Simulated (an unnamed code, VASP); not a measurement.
Al3GaN4: VASP beside the unnamed code

```
Al Ga N
1.0
     2.91556   -4.12265    0.00000
     2.91556    4.12265    0.00000
     0.00000    0.00000    2.91535
Al Ga N
3 1 4
Direct
  0.00000 0.00000 0.00000
  0.00000 0.50000 0.50000
  0.50000 0.00000 0.50000
  0.50000 0.50000 0.00000
  0.75365 0.24635 0.00000
  0.24635 0.75365 0.00000
  0.75749 0.75749 0.50000
  0.24251 0.24251 0.50000
```

Alike in both runs: functional PBE; k mesh 4 × 4 × 6; occupations gaussian, width 0.1 eV; no spin polarisation.

The unnamed code relaxed the structure, and its values are those at the end. VASP's run is a single point on that final structure, the one shown.

|  | VASP | unnamed code |
| --- | --- | --- |
| version | VASP 6.6.1 | unnamed code |
| potentials or method | VASP PAW PBE potentials, release 64 (Al, Ga_d, N), cutoff 520 eV | scalar-relativistic, plane waves, PAW |
| valence electrons in the cell | 42 | 42 |

VASP gave:

```
gap on the k mesh at the Fermi level (eV) : 2.52
least direct gap on the mesh (eV)         : 2.95
pressure (GPa)                            : 0.0
rms of the force components (eV/Å)        : 0.014
```

Which values does the unnamed code return?

gap on the k mesh at the Fermi level (eV): 2.54; least direct gap on the mesh (eV): 2.97; pressure (GPa): 0.0; rms of the force components (eV/Å): 0.001.

Time and hardware:

|  | VASP | unnamed code |
| --- | --- | --- |
| wall time | not given | 61 s |
| run on | 1 core | 1 thread |
| processor | Intel Xeon 6975P-C (Granite Rapids) | Intel Xeon at 2.7 GHz |
| launch command | `mpirun -np 1 vasp_std > vasp.out` | `dft run input.yaml --threads 1 --pin off --max-ram 2560MiB --backend cpu --events-out ev --progress --plain --runs-dir out` |

Each time is that of a single run on a host shared with other jobs, which can slow it. The unnamed code's time covers its whole relaxation, of 9 steps. The unnamed code was a development build. These times show the scale of the cost.
